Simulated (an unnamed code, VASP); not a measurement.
# One calculation of PbO2, two programs

```
Pb O
1.0
     3.77976    0.00000    0.00000
     0.00000    3.77976    0.00000
     0.00000    0.00000    5.75064
Pb O
2 4
Direct
  0.50000 0.50000 0.50000
  0.00000 0.00000 0.00000
  0.00000 0.50000 0.68507
  0.50000 0.00000 0.81493
  0.50000 0.00000 0.31493
  0.00000 0.50000 0.18507
```

Alike in both runs: task relaxation of cell and atoms; functional PBE; k mesh 10 × 10 × 6; occupations gaussian, width 0.1 eV; no spin polarisation.

```csv
,VASP,unnamed code
version,VASP 6.6.1,unnamed code
potentials or method,"VASP PAW PBE potentials, release 64 (Pb_d, O)","scalar-relativistic, plane waves, PAW"
plane-wave cutoff (eV),600,420
valence electrons in the cell,52,52
```

VASP gave:

```
gap on the k mesh at the Fermi level, each at its own relaxed structure (eV)  : none
relaxed volume (Å³/atom)                                                      : 13.70
relaxed length of the cell vector where the two differ most in proportion (Å) : 5.749
```

Task: Which values does the unnamed code return?

Result: gap on the k mesh at the Fermi level, each at its own relaxed structure (eV): none; relaxed volume (Å³/atom): 13.71; relaxed length of the cell vector where the two differ most in proportion (Å): 5.758.

A gap of «none» marks a metal or a gap that the smearing closes.

Spin-orbit coupling is off throughout.

Time and hardware:

|  | VASP | unnamed code |
| --- | --- | --- |
| wall time | not given | 50 s |
| run on | 1 core | 1 thread |
| processor | AMD EPYC 9R45 (Zen 5) | Intel Xeon Platinum 8259CL (Skylake/Cascade Lake) |
| launch command | `mpirun -np 1 vasp_std > vasp.out` | `dft run input.yaml --threads 1 --pin off --max-ram 2560MiB --backend cpu --events-out ev --progress --plain --runs-dir out` |

Each run was timed once on a host shared with other jobs, which can slow it. The unnamed code's time covers its whole relaxation, of 4 steps. The unnamed code was a development build.
